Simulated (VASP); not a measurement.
Set up this calculation in VASP 6.6.1, as the native input.

```yaml
Task: single point
Functional: PBE
Potentials_or_basis: VASP PAW PBE potentials, release 64 (F, Mg, Na_pv)
Cutoff: 520 eV
k_mesh: 4 × 3 × 2
Occupations: fermi-dirac, width 0.1 eV
Spin: no spin polarisation
Dipole_correction: no
Further_INCAR_settings: ALGO = Normal; EDIFF = 1e-06; NBANDS = 23
```

The structure of Na2MgF2 lies in POSCAR:

```
Na2MgF2
1.0
    4.1006040000      0.0764030000      0.1560860000
    0.0764030000      4.3722670000      0.0400350000
    0.2519570000      0.0646240000      6.6743700000
F Mg Na
2 1 2
Direct
    0.2744332228      0.2152011734      0.2218910904
    0.7379231660      0.7954994982      0.7978653719
    0.2386244846      0.7765254081      1.0015622244
    0.1910667247      0.2358597519      0.6427351966
    0.7568239125      0.7672643122      0.3533045001
```

The input as run:

INCAR

```
PREC = Accurate ; ENCUT = 520
EDIFF = 1E-6 ; ISMEAR = -1
SIGMA = 0.1 ; LREAL = False
LASPH = True ; NELM = 120
ALGO = Normal ; ISIF = 2
LWAVE = False ; LCHARG = False
GGA = PE ; NBANDS = 23
GGA_COMPAT = False
```

KPOINTS

```
regular mesh
0
Gamma
  4 3 2
```

Potentials or basis: VASP PAW PBE potentials, release 64 (F, Mg, Na_pv).

Command:

```sh
$ cat potpaw_PBE.64/F/POTCAR potpaw_PBE.64/Mg/POTCAR potpaw_PBE.64/Na_pv/POTCAR > POTCAR
$ mpirun -np 1 vasp_std > vasp.out
```

It gave:

| Quantity | Value |
| --- | --- |
| Pressure | -3.8 GPa |
| Largest force | 0.718 eV/Å |
| Band gap on the k mesh | zero (bands 15 and 16 overlap by 1.88 eV) |

Caveat: the k points lie up to 0.48 Å⁻¹ apart, too coarse for converged energies and pressures of a metal.

Run time: 30 s on 1 thread of Intel Xeon 8481C, on a shared host, peak memory 0.23 GiB.
